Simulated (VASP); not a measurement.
Input of a VASP 6.6.1 run:

Contents of INCAR:

```
PREC = Accurate
ENCUT = 700
EDIFF = 1E-6
ISMEAR = 0
SIGMA = 0.15
LREAL = F
LASPH = T
NELM = 120
ALGO = Normal
ISIF = 2
LWAVE = F
LCHARG = F
GGA = PS
NBANDS = 41
GGA_COMPAT = F
```

Contents of KPOINTS:

```
regular mesh
0
Gamma
  14 14 4
```

POSCAR

```
Ta4C3
1.0
   -3.1032734570      0.0000000000      0.0000000000
   -1.5516367285     -2.6875136487      0.0000000000
   -0.7758183643     -0.4479189414     10.1645109918
Ta C
4 3
Direct
    0.2786888969      0.2786888969      0.1893666186
    0.1531441998      0.1531441998      0.9426348013
   -0.1394340481     -0.1394340481      0.6981042887
    0.5681762811      0.5681762811      0.4524423133
    0.2140782474      0.2140782474      0.5770305159
    0.9673664624      0.9673664624      0.0573012258
   -0.0768950444     -0.0768950444      0.3228702664
```

Potentials or basis: VASP PAW PBE potentials, release 64 (Ta_sv_GW, C).

The run is started by

```sh
$ cat potpaw_PBE.64/Ta_sv_GW/POTCAR potpaw_PBE.64/C/POTCAR > POTCAR
$ mpirun -np 1 vasp_std > vasp.out
```

Question: Estimate the pressure.

Answer: 32.3 GPa.

Question: Predict the largest force.

Answer: 33.843 eV/Å.

Stress tensor (GPa, compression positive):
```
24.45 14.35 33.97
14.35  7.89 19.61
33.97 19.61 64.67
```

Caveat: the cell differs from its parent crystal (the part above a cut slid along it); atoms lie so close that the PAW spheres overlap strongly, which falsifies energies and pressures; the stress differs along the axes, from 8 to 65 GPa; the PAW data sets were made with another functional, which shifts forces and pressure a little.

Timing: the PBEsol single point behind this (7 atoms in its input) needed 24 min of wall time on one MPI rank of Intel Xeon Platinum 8488C (Sapphire Rapids). The host was shared with other jobs, which can slow a run.
